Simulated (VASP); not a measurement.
# GaN (I4mm) in VASP: single point with r2SCAN

Aim: the single point of GaN with r2SCAN.

Everything below comes from runs of VASP 6.6.1. Logs are shortened: lines on timing, memory, paths and dates and some standing lists are left out, and cuts for length are marked.

## Step 1: The cell of the first run

It takes space group I4mm (No. 107, tetragonal). The conventional cell has a = 3.020 Å, b = 3.020 Å, c = 4.270 Å, α = 90.00°, β = 90.00°, γ = 90.00°. Within 2.5 Å of Ga (site symmetry 4mm) lie 6 N at 1.82 to 2.45 Å. N (site symmetry 4mm) has 6 Ga at 1.82 to 2.45 Å within 2.5 Å.

## Step 2: Single point, r2SCAN

POSCAR reads:

```
GaN
1.0
    0.0000000000      2.1352350000      2.1352350000
    2.1352350000      0.0000000000      2.1352350000
    2.1352350000      2.1352350000      0.0000000000
Ga N
1 1
Direct
   -0.0731769571     -0.0731769571      0.0731769571
    0.5000000000      0.5000000000      0.5000000000
```

INCAR.step1 reads:

```
SYSTEM = GaN
PREC = Accurate
ENCUT = 1460
ISMEAR = 0
SIGMA = 0.05
LREAL = .FALSE.
LASPH = .TRUE.
NELM = 120
NBANDS = 16
GGA = PE
ALGO = Normal
EDIFF = 1E-5
LWAVE = .TRUE.
LCHARG = .FALSE.
GGA_COMPAT = .FALSE.
```

INCAR.step2 reads:

```
SYSTEM = GaN
PREC = Accurate
ENCUT = 1460
EDIFF = 1E-6
ISMEAR = 0
SIGMA = 0.05
LREAL = .FALSE.
LASPH = .TRUE.
NELM = 120
ALGO = Normal
ISIF = 2
LWAVE = .FALSE.
LCHARG = .FALSE.
METAGGA = R2SCAN
LMIXTAU = .TRUE.
NBANDS = 16
ISTART = 1
GGA_COMPAT = .FALSE.
```

KPOINTS reads:

```
Automatic mesh
0
G
  12 12 12
  0 0 0
```

Potentials or basis: VASP PAW PBE potentials, release 64 (Ga_d, N_h).

Started as:

```console
$ cat potpaw_PBE.64/Ga_d/POTCAR potpaw_PBE.64/N_h/POTCAR > POTCAR
$ cp INCAR.step1 INCAR
$ mpirun -np 1 vasp_std > vasp.out
$ cp INCAR.step2 INCAR
$ mpirun -np 1 vasp_std > vasp.out
```

OUTCAR:

```text
SYSTEM = GaN
   PREC = Accurate
   ENCUT = 1460
   EDIFF = 1E-6
   ISMEAR = 0
   LREAL = .FALSE.
   LASPH = .TRUE.
   NELM = 120
   ISIF = 2
   METAGGA = R2SCAN
   ISTART = 1

 ion  position               nearest neighbor table
   1  0.927  0.927  0.073-   2 1.82   2 2.16   2 2.16   2 2.16   2 2.16
   2  0.500  0.500  0.500-   1 1.82   1 2.16   1 2.16   1 2.16   1 2.16

  LATTYP: Found a face centered cubic cell.
 ALAT       =     4.2704700000

  Lattice vectors:

 A1 = (   0.0000000000,   2.1352350000,   2.1352350000)
 A2 = (   2.1352350000,   0.0000000000,   2.1352350000)
 A3 = (   2.1352350000,   2.1352350000,   0.0000000000)

Analysis of symmetry for initial positions (statically):
=====================================================================
 Subroutine PRICEL returns:
 Original cell was already a primitive cell.

 Routine SETGRP: Setting up the symmetry group for a
 face centered cubic supercell.

 Subroutine GETGRP returns: Found  8 space group operations
 (whereof  8 operations were pure point group operations)
 out of a pool of 48 trial point group operations.

The static configuration has the point symmetry C_4v.

Analysis of symmetry for dynamics (positions and initial velocities):
=====================================================================
 Subroutine PRICEL returns:
 Original cell was already a primitive cell.

 Routine SETGRP: Setting up the symmetry group for a
 face centered cubic supercell.

 Subroutine GETGRP returns: Found  8 space group operations
 (whereof  8 operations were pure point group operations)
 out of a pool of 48 trial point group operations.

The dynamic configuration has the point symmetry C_4v.

 Subroutine INISYM returns: Found  8 space group operations
 (whereof  8 operations are pure point group operations),
 and found     1 'primitive' translations

----------------------------------------------------------------------------------------

                                     Primitive cell

  volume of cell :      19.4700

  direct lattice vectors                    reciprocal lattice vectors
     0.000000000  2.135235000  2.135235000    -0.234166263  0.234166263  0.234166263
     2.135235000  0.000000000  2.135235000     0.234166263 -0.234166263  0.234166263
     2.135235000  2.135235000  0.000000000     0.234166263  0.234166263 -0.234166263

  length of vectors
     3.019678296  3.019678296  3.019678296     0.405587864  0.405587864  0.405587864
[... 80 lines left out ...]
   NELM   =    120;   NELMIN=  2; NELMDL=  0     # of ELM steps
   EDIFF  = 0.1E-05   stopping-criterion for ELM
   LREAL  =      F    real-space projection
   EDIFFG = 0.1E-04   stopping-criterion for IOM
   NSW    =      0    number of steps for IOM
   IBRION =     -1    ionic relax: 0-MD 1-quasi-New 2-CG
   NFREE  =      0    steps in history (QN), initial steepest desc. (CG)
   ISIF   =      2    stress and relaxation
   ISYM   =      2    0-nonsym 1-usesym 2-fastsym
   POTIM  = 0.5000    time-step for ionic-motion
   TEBEG  =    0.0;   TEEND  =   0.0 temperature during run
   PSTRESS=    0.0 pullay stress
   NELECT =      18.0000    total number of electrons
   NUPDOWN=      -1.0000    fix difference up-down
   EMIN   =  10.00;   EMAX   =-10.00  energy-range for DOS
   EFERMI =   0.00;   METHOD = LEGACY
   ISMEAR =     0;   SIGMA  =   0.05  broadening in eV -4-tet -1-fermi 0-gaus
   EFERMI_NEDOS =   21; number of points for ismear=-14 and -15
   IALGO  =     38    algorithm
   IMIX   =      4    mixing-type and parameters
     AMIX     =   0.40;   BMIX     =  1.00
     AMIX_MAG =   1.60;   BMIX_MAG =  1.00
  volume/ion in A,a.u.               =       9.74        65.70
  Fermi-wavevector in a.u.,A,eV,Ry     =   1.594814  3.013761 34.605481  2.543431
  Thomas-Fermi vector in A             =   2.692830
   LORBIT       =      0    0 simple, 1 ext, 2 COOP (PROOUT), +10 PAW based schemes
   METAGGA = R2SCAN    functional components
   LHFCALC =     F    Hartree Fock is set to
   AEXX    =    0.0000 exact exchange contribution
   IVDW    =     0    specifies the selected vdW correction
   LEPSILON=     F    determine dielectric tensor
   LRPA    =     F    only Hartree local field effects (RPA)
 non-spin polarized calculation
 Gauss-broadening in eV      SIGMA  =   0.05
  energy-cutoff  :     1460.00
  volume of cell :       19.47
 maximum number of plane-waves:      2488
 NGX is ok and might be reduce to    40

 number of electron      18.0000000 magnetization

 Free energy of the ion-electron system (eV)
  ---------------------------------------------------
  ext. energy  EPLUGINS =         0.00000000
  ---------------------------------------------------
  free energy    TOTEN  =       -20.74780785 eV

  energy without entropy =      -20.74780785  energy(sigma->0) =      -20.74780785

 E-fermi :   7.8196     XC(G=0): -13.9100

 val. band max:        7.6093846419   @ k =  -0.1667   0.1667   0.0000
 cond. band min:       8.5444704802   @ k =   0.0000   0.5000   0.5000
 fundamental gap:      0.9350858383
 Fermi energy:         7.8195720781

 k-point     1 :       0.0000    0.0000    0.0000
  band No.  band energies     occupation
      1     -10.2977      2.00000
      2      -6.8171      2.00000
      3      -6.8093      2.00000
      4      -6.8093      2.00000
      5      -6.7674      2.00000
      6      -6.7005      2.00000
[... 433 lines left out ...]
      3      -6.8579      2.00000
      4      -6.7457      2.00000
      5      -6.6740      2.00000
      6      -6.5452      2.00000
[... 8 lines left out ...]
     15      25.4659      0.00000
     16      28.3840      0.00000

 [... further k-points ...]

------------------------ aborting loop because EDIFF is reached ----------------------------------------

  FORCE on cell =-STRESS in cart. coord.  units (eV):
  Direction    XX          YY          ZZ          XY          YZ          ZX
  --------------------------------------------------------------------------------------
  -------------------------------------------------------------------------------------
  Total       -1.2504937     -1.2504937      4.2728115      0.0000000     -0.0000000      0.0000000
  in kB     -102.9022927   -102.9022927    351.6068110      0.0000000     -0.0000000      0.0000000
  external PRESSURE =      48.6007419 kB  Pullay stress =       0.0000000 kB

 VOLUME and BASIS-vectors are now :
 -----------------------------------------------------------------------------
  energy-cutoff  :     1460.00
  volume of cell :       19.47
      direct lattice vectors                 reciprocal lattice vectors
     0.000000000  2.135235000  2.135235000    -0.234166263  0.234166263  0.234166263
     2.135235000  0.000000000  2.135235000     0.234166263 -0.234166263  0.234166263
     2.135235000  2.135235000  0.000000000     0.234166263  0.234166263 -0.234166263

 POSITION                                       TOTAL-FORCE (eV/Angst)
 -----------------------------------------------------------------------------------
      2.13524      2.13524      3.95797         0.000000      0.000000      2.195563
      2.13524      2.13524      2.13524         0.000000      0.000000     -2.195563
 -----------------------------------------------------------------------------------
    total drift:                                0.000000      0.000000      0.001123

  FREE ENERGIE OF THE ION-ELECTRON SYSTEM (eV)
  ---------------------------------------------------
  free  energy   TOTEN  =       -20.7478078483 eV

  energy  without entropy=      -20.7478078483  energy(sigma->0) =      -20.74780785
```

OUTCAR.step1:

```text
SYSTEM = GaN
   PREC = Accurate
   ENCUT = 1460
   ISMEAR = 0
   LREAL = .FALSE.
   LASPH = .TRUE.
[... 678 lines left out ...]
      2.13524      2.13524      3.95797         0.000000      0.000000      2.148270
      2.13524      2.13524      2.13524         0.000000      0.000000     -2.148270
 -----------------------------------------------------------------------------------
    total drift:                                0.000000      0.000000      0.000728

  FREE ENERGIE OF THE ION-ELECTRON SYSTEM (eV)
  ---------------------------------------------------
  free  energy   TOTEN  =       -11.0031498571 eV

  energy  without entropy=      -11.0031498571  energy(sigma->0) =      -11.00314986
```

It took 12 min on 1 thread of Intel Xeon Platinum 8259CL at 2.50GHz (Skylake/Cascade Lake), shared host; peak memory 0.45 GiB.

Results:

| Item | Value |
| --- | --- |
| Free energy | -20.7478 eV |
| Pressure | 4.9 GPa |
| Largest force | 2.196 eV/Å |
| Band gap on the k mesh | 0.94 eV (least direct gap 2.67 eV) |

Forces on the atoms (eV/Å):
```
Ga   0.000  0.000  2.196
N    0.000  0.000 -2.196
```

Caveat: the cell differs from its parent crystal (all Ga atoms moved +0.312 Å, as atom 1 towards its neighbour atom 2 (N) at 2.135 Å); the stress differs along the axes, from -10 to 35 GPa; the PAW data sets were made with another functional, which shifts forces and pressure a little.
